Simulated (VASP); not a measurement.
# Fe (P4/nmm) in VASP: single point with PBE

Aim: the single point of Fe with PBE.

All numbers are computed with VASP 6.6.1; they aren't measurements. Logs are shortened: lines on timing, memory, paths and dates and some standing lists are left out, and cuts for length are marked.

## 1. The cell of the first run

It takes space group P4/nmm (No. 129, tetragonal). Conventional cell: a = 2.860 Å, b = 2.860 Å, c = 2.860 Å, α = 90.00°, β = 90.00°, γ = 90.00°. Fe (site symmetry 4mm) has 14 Fe at 2.44 to 2.86 Å within 3.2 Å.

## 2. Single point, PBE, non-collinear spin, typed start

File INCAR:

```
SYSTEM = Fe
PREC = Accurate ; ENCUT = 600
EDIFF = 1E-6 ; ISMEAR = -1
SIGMA = 0.27211386245988 ; LREAL = .FALSE.
LASPH = .TRUE. ; NELM = 200
ALGO = Normal ; ISIF = 2
LWAVE = .FALSE. ; LCHARG = .TRUE.
LNONCOLLINEAR = .TRUE. ; MAGMOM = 0 0 2 0.894 0 1.789
LORBIT = 11 ; LMAXMIX = 4
GGA = PE ; LVHAR = .TRUE.
NBANDS = 28 ; GGA_COMPAT = .FALSE.
```

File KPOINTS:

```
Automatic mesh
0
G
  2 2 2
  0 0 0
```

File POSCAR:

```
Fe
1.0
    2.8602680000      0.0000000000      0.0000000000
    0.0000000000      2.8602680000      0.0000000000
    0.0000000000      0.0000000000      2.8602680000
Fe
2
Direct
    0.0000000000      0.0000000000      0.0000000000
    0.5200000000      0.5000000000      0.5000000000
```

Potentials or basis: VASP PAW PBE potentials, release 64 (Fe).

Command:

```
$ cat potpaw_PBE.64/Fe/POTCAR > POTCAR
$ mpirun -np 1 vasp_ncl > vasp.out
```

OUTCAR:

```text
SYSTEM = Fe
   PREC = Accurate
   ENCUT = 600
   EDIFF = 1E-6
   ISMEAR = -1
   LREAL = .FALSE.
   LASPH = .TRUE.
   NELM = 200
   ISIF = 2
   LNONCOLLINEAR = .TRUE.
   LORBIT = 11
   GGA = PE

 ion  position               nearest neighbor table
   1  0.000  0.000  0.000-   2 2.44   2 2.44   2 2.44   2 2.44   2 2.51   2 2.51   2 2.51   2 2.51

   2  0.520  0.500  0.500-   1 2.44   1 2.44   1 2.44   1 2.44   1 2.51   1 2.51   1 2.51   1 2.51

  LATTYP: Found a simple cubic cell.
 ALAT       =     2.8602680000

  Lattice vectors:

 A1 = (   2.8602680000,   0.0000000000,   0.0000000000)
 A2 = (   0.0000000000,   2.8602680000,   0.0000000000)
 A3 = (   0.0000000000,   0.0000000000,   2.8602680000)

Analysis of symmetry for initial positions (statically):
=====================================================================
 Subroutine PRICEL returns:
 Original cell was already a primitive cell.

 Routine SETGRP: Setting up the symmetry group for a
 simple cubic supercell.

 Subroutine GETGRP returns: Found 16 space group operations
 (whereof  8 operations were pure point group operations)
 out of a pool of 48 trial point group operations.

The static configuration has the point symmetry C_4v.
 The point group associated with its full space group is D_4h.

Analysis of symmetry for dynamics (positions and initial velocities):
=====================================================================
 Subroutine PRICEL returns:
 Original cell was already a primitive cell.

 Routine SETGRP: Setting up the symmetry group for a
 simple cubic supercell.

 Subroutine GETGRP returns: Found 16 space group operations
 (whereof  8 operations were pure point group operations)
 out of a pool of 48 trial point group operations.

The dynamic configuration has the point symmetry C_4v.
 The point group associated with its full space group is D_4h.

Analysis of structural, dynamic, and magnetic symmetry:
=====================================================================
 Subroutine PRICEL returns:
 Original cell was already a primitive cell.

 Routine SETGRP: Setting up the symmetry group for a
 simple cubic supercell.

 Subroutine GETGRP returns: Found  1 space group operations
 (whereof  1 operations were pure point group operations)
 out of a pool of 48 trial point group operations.

The overall configuration has the point symmetry C_1 .

 Subroutine INISYM returns: Found  1 space group operations
 (whereof  1 operations are pure point group operations),
[... 107 lines left out ...]
   IVDW    =     0    specifies the selected vdW correction
   LEPSILON=     F    determine dielectric tensor
   LRPA    =     F    only Hartree local field effects (RPA)
  energy-cutoff  :      600.00
  volume of cell :       23.40
 maximum number of plane-waves:      1608
 NGX is ok and might be reduce to    24

 number of electron      15.9999996 magnetization       0.9810978     -0.0002717      4.1686389

 number of electron      15.9999996 magnetization       0.9378256      0.0005081      3.9775149

 Free energy of the ion-electron system (eV)
  ---------------------------------------------------
  ext. energy  EPLUGINS =         0.00000000
  ---------------------------------------------------
  free energy    TOTEN  =       -14.96482077 eV

  energy without entropy =      -13.99452322  energy(sigma->0) =      -14.47967200

 E-fermi :   5.9587     XC(G=0): -12.9383

 val. band max:        5.9478919437   @ k =   0.5000   0.0000   0.0000
 cond. band min:       6.1450974209   @ k =   0.0000   0.0000   0.0000
 fundamental gap:      0.1972054773
 Fermi energy:         5.9587070334

 k-point     1 :       0.0000    0.0000    0.0000
  band No.  band energies     occupation
      1      -2.9069      1.00000
      2      -2.3797      1.00000
      3       0.9615      1.00000
      4       0.9749      1.00000
      5       2.6241      1.00000
      6       2.6350      1.00000
[... 237 lines left out ...]
     27      14.7379      0.00000
     28      14.7379      0.00000

------------------------ aborting loop because EDIFF is reached ----------------------------------------

  FORCE on cell =-STRESS in cart. coord.  units (eV):
  Direction    XX          YY          ZZ          XY          YZ          ZX
  --------------------------------------------------------------------------------------
  -------------------------------------------------------------------------------------
  Total        1.2958874      1.3908386      1.3905525      0.0000002     -0.0000002     -0.0000003
  in kB       88.7273820     95.2285450     95.2089522      0.0000168     -0.0000162     -0.0000196
  external PRESSURE =      93.0549597 kB  Pullay stress =       0.0000000 kB

 VOLUME and BASIS-vectors are now :
 -----------------------------------------------------------------------------
  energy-cutoff  :      600.00
  volume of cell :       23.40
      direct lattice vectors                 reciprocal lattice vectors
     2.860268000  0.000000000  0.000000000     0.349617588  0.000000000  0.000000000
     0.000000000  2.860268000  0.000000000     0.000000000  0.349617588  0.000000000
     0.000000000  0.000000000  2.860268000     0.000000000  0.000000000  0.349617588

 POSITION                                       TOTAL-FORCE (eV/Angst)
 -----------------------------------------------------------------------------------
      0.00000      0.00000      0.00000         0.205991      0.000000     -0.000000
      1.48734      1.43013      1.43013        -0.205991     -0.000000      0.000000
 -----------------------------------------------------------------------------------
    total drift:                               -0.000050     -0.000000     -0.000001

  FREE ENERGIE OF THE ION-ELECTRON SYSTEM (eV)
  ---------------------------------------------------
  free  energy   TOTEN  =       -14.9648207707 eV

  energy  without entropy=      -13.9945232224  energy(sigma->0) =      -14.47967200

 total charge

# of ion       s       p       d       tot
------------------------------------------
    1        0.472   0.513   6.243   7.228
    2        0.472   0.513   6.243   7.228
--------------------------------------------------
tot          0.945   1.027  12.485  14.457

 magnetization (x)

# of ion       s       p       d       tot
------------------------------------------
    1       -0.012   0.011  -0.517  -0.518
    2        0.016   0.034   1.373   1.423
--------------------------------------------------
tot          0.004   0.045   0.857   0.905

 magnetization (y)

# of ion       s       p       d       tot
------------------------------------------
    1        0.000   0.000   0.000   0.001
    2       -0.000   0.000  -0.000  -0.000
--------------------------------------------------
tot          0.000   0.000   0.000   0.000

 magnetization (z)

# of ion       s       p       d       tot
------------------------------------------
    1        0.011   0.099   2.039   2.149
    2        0.004   0.093   1.594   1.691
--------------------------------------------------
tot          0.015   0.192   3.633   3.840
```

OSZICAR:

```text
N       E                     dE             d eps       ncg     rms          rms(c)
[... 38 lines left out ...]
DAV:  39    -0.149648010422E+02   -0.11573E-04   -0.78876E-07   288   0.174E-02    0.124E-03
DAV:  40    -0.149648036689E+02   -0.26267E-05   -0.22001E-07   224   0.563E-03    0.121E-03
DAV:  41    -0.149648082450E+02   -0.45761E-05   -0.79157E-08   224   0.570E-03    0.896E-04
DAV:  42    -0.149648144702E+02   -0.62252E-05   -0.14988E-07   224   0.850E-03    0.534E-04
DAV:  43    -0.149648245576E+02   -0.10087E-04   -0.40051E-07   224   0.146E-02    0.155E-04
DAV:  44    -0.149648206482E+02    0.39093E-05   -0.16599E-07   224   0.104E-02    0.401E-04
DAV:  45    -0.149648207707E+02   -0.12247E-06   -0.38371E-08   224   0.181E-03
   1 F= -.14964821E+02 E0= -.14479672E+02  d E =-.970298E+00  mag=     0.9378     0.0005     3.9776
```

stdout:

```text
POSCAR found type information on POSCAR Fe
 POSCAR found :  1 types and       2 ions
 scaLAPACK will be used
 LDA part: xc-table for (Slater+PW92), standard interpolation
 POSCAR, INCAR and KPOINTS ok, starting setup
 FFT: planning ... GRIDC
 FFT: planning ... GRID_SOFT
 FFT: planning ... GRID
 WAVECAR not read
 entering main loop
```

It took 54 s on 1 thread of Intel Xeon (Emerald Rapids), shared host; peak memory 0.2 GiB.

What came out:

| Item | Value |
| --- | --- |
| Free energy | -14.9648 eV |
| Pressure | 9.3 GPa |
| Largest force | 0.206 eV/Å |
| Band gap on the k mesh | zero (bands 16 and 17 overlap by 0.66 eV) |
| Net moment | 4.09 μB per cell |
| Valence electrons inside the program's atomic spheres | Fe 7.23 |

Forces in eV/Å, atoms in the order of the input:
```
Fe   0.206  0.000  0.000
Fe  -0.206  0.000  0.000
```

Levels at points of the mesh, in eV from the Fermi level:
```csv
k point,band 13,band 14,band 15,band 16,band 17,band 18
"(0.00, 0.00, 0.00)",-0.98,-0.98,0.19,0.19,0.20,1.21
"(0.50, 0.00, 0.00)",-1.16,-0.78,-0.33,-0.33,-0.31,-0.31
"(0.00, 0.50, 0.00)",-1.02,-1.02,-0.35,-0.35,-0.26,-0.26
"(0.00, 0.00, 0.50)",-1.02,-1.02,-0.35,-0.35,-0.26,-0.26
"(0.50, 0.50, 0.00)",-0.07,-0.07,0.34,0.34,0.39,0.39
"(0.00, 0.50, 0.50)",-0.09,-0.09,0.32,0.32,0.41,0.41
"(0.50, 0.00, 0.50)",-0.07,-0.07,0.34,0.34,0.39,0.39
"(0.50, 0.50, 0.50)",-1.11,-1.11,-1.11,-1.11,1.61,1.61
```

Moments on the atoms (μB; x, y, z):
```
Fe  -0.52  0.00  2.15
Fe   1.42  0.00  1.69
```

Caveat: the k points lie up to 1.10 Å⁻¹ apart, too coarse for converged energies and pressures of a metal; so wide a smearing shifts energies and pressures.

The gap in the log of VASP goes by the Fermi energy; the results here count the filled bands.